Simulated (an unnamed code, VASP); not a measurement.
**F in VASP and in the unnamed code**

```xyz
4
Lattice="3.3808 -2.1860 0.0000 3.3808 2.1860 0.0000 0.0000 0.0000 6.3757" Properties=species:S:1:pos:R:3 pbc="T T T"
F     3.3808   -1.8037    0.6122
F     3.3808   -0.3824    3.8000
F     3.3808    0.3824    2.5757
F     3.3808    1.8037    5.7636
```

Change from the starting cell: strain -0.0450 x Voigt [1, -1, 0, 0, 0, 0], atoms carried along.

Alike in both runs: task single point; functional PBEsol; k mesh 6 × 6 × 4; occupations gaussian, width 0.05 eV; no spin polarisation.

```csv
,VASP,unnamed code
version,VASP 6.6.1,unnamed code
potentials or method,"VASP PAW PBE potentials, release 64 (F)","scalar-relativistic, plane waves, PAW"
plane-wave cutoff (eV),520,420
valence electrons in the cell,28,28
```

```csv
,VASP,unnamed code,unnamed code less VASP
gap on the k mesh at the Fermi level (eV),2.85,2.91,+0.063
least direct gap on the mesh (eV),2.86,2.92,+0.063
pressure (GPa),-2.2,-2.4,-0.19
"traceless stress, the component that is largest in VASP (GPa)",-1.88,-2.57,-0.695
rms of the force components (eV/Å),0.598,0.801,+0.2028
```

VASP's potentials were made for PBE, not for PBEsol. Atom by atom the forces differ by 0.203 eV/Å (rms over components). The functional is the same, so the differences come from potentials, cutoffs and numerics.
